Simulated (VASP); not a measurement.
## Ba2SeO: single point with PBE

Ba2SeO:

```
O Ba Se
1.0
     4.40105    0.00000    0.00000
     0.00000    4.40105    0.00000
     0.00000    0.00000    6.23515
O Ba Se
1 2 1
Cartesian
  0.0000 0.0000 0.0000
  0.0000 0.0000 3.1176
  2.2005 2.2005 0.0000
  2.2005 2.2005 3.1176
```

* Program: VASP 6.6.1
* Task: single point
* Functional: PBE
* Potentials or basis: VASP PAW PBE potentials, release 64 (O, Ba_sv, Se)
* Cutoff: 600 eV
* k mesh: 4 × 4 × 2
* Occupations: gaussian, width 0.01 eV
* Spin: no spin polarisation
* Dipole correction: no
* Further INCAR settings: ALGO = Normal; EDIFF = 1e-06; NBANDS = 24

* Pressure: 1.4 GPa
* Band gap on the k mesh: 1.40 eV

Stress tensor (GPa, compression positive):
```
1.06 0.00 0.00
0.00 1.06 0.00
0.00 0.00 2.10
```

Levels at points of the mesh, in eV from the valence-band top:
```csv
k point,band 14,band 15,band 16,band 17,band 18,band 19
"(0.00, 0.00, 0.00)",-0.04,0.00,0.00,1.40,2.43,3.49
"(0.50, 0.00, 0.00)",-0.93,-0.55,-0.24,3.37,4.37,4.63
"(0.50, 0.50, 0.00)",-0.09,-0.09,-0.03,1.57,1.57,4.32
"(0.00, 0.00, 0.50)",-0.72,-0.06,-0.06,1.71,3.01,3.53
"(0.50, 0.00, 0.50)",-0.91,-0.74,-0.62,4.27,4.64,5.08
"(0.50, 0.50, 0.50)",-0.59,-0.25,-0.25,3.20,3.20,4.37
```

Wall time 37 s on 1 thread of Intel Xeon 8481C, on a shared host, peak memory 0.26 GiB.

Caveat: the k points lie up to 0.50 Å⁻¹ apart; spin-orbit coupling is left out, which moves the levels of the heavy elements. A k mesh can miss the band edges.
